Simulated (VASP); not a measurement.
Here is a VASP 6.6.1 calculation.

File INCAR:

```
SYSTEM = SrHfCl6
PREC = Accurate ; ENCUT = 500
EDIFF = 1E-6 ; ISMEAR = -1
SIGMA = 0.05 ; LREAL = .False.
LASPH = .True. ; NELM = 120
ALGO = Normal ; ISIF = 2
LWAVE = .False. ; LCHARG = .False.
GGA = PS ; NBANDS = 41
GGA_COMPAT = .False.
```

File KPOINTS:

```
Automatic mesh
0
Gamma
  4 4 4
  0 0 0
```

POSCAR

```
SrHfCl6
1.0
    6.5413746795      0.0828754630     -0.0690906961
    3.1973456255      5.7174219095      0.1185998417
    0.0065379044      3.6298180592      6.1640327097
Sr Hf Cl
1 1 6
Direct
    0.0045436837     -0.0066186974     -0.0087604281
    0.5045961794     -0.0066603046      0.4912214949
    0.7215906673      0.8320021989      0.2603489597
    0.2878108425      0.1543949241      0.7223157936
    0.5596507799      0.5450554632      0.7217068100
    0.4494366455      0.4416579911      0.2606021067
    0.1107557651      0.1698093130      0.2598038537
    0.8984011562      0.8170413295      0.7225703249
```

Potentials or basis: VASP PAW PBE potentials, release 64 (Sr_sv, Hf_pv, Cl).

The run is started by

```console
$ cat potpaw_PBE.64/Sr_sv/POTCAR potpaw_PBE.64/Hf_pv/POTCAR potpaw_PBE.64/Cl/POTCAR > POTCAR
$ mpirun -np 1 vasp_std > vasp.out
```

**Question.** What does it give for the band gap on the k mesh?

**Answer.** 4.08 eV (least direct gap 4.19 eV).

**Question.** What does it give for the pressure?

**Answer.** -0.2 GPa.

**Question.** What does it give for the largest force?

**Answer.** 0.089 eV/Å.

Forces on the atoms (eV/Å):
```
Sr   0.000  0.000  0.000
Hf   0.000  0.000  0.000
Cl  -0.043  0.053  0.055
Cl   0.043 -0.053 -0.056
Cl   0.026  0.068 -0.051
Cl  -0.025 -0.068  0.052
Cl   0.071  0.008  0.054
Cl  -0.071 -0.009 -0.053
```

Caveat: the PAW data sets were made with another functional, which shifts forces and pressure a little; spin-orbit coupling is left out, which moves the levels of the heavy elements. A k mesh can miss the band edges.

Time and hardware: the PBEsol single point behind this (8 atoms in its input) took 5.4 min of wall time on one MPI rank of Intel Xeon 8481C. The host was shared, so the time is rough.
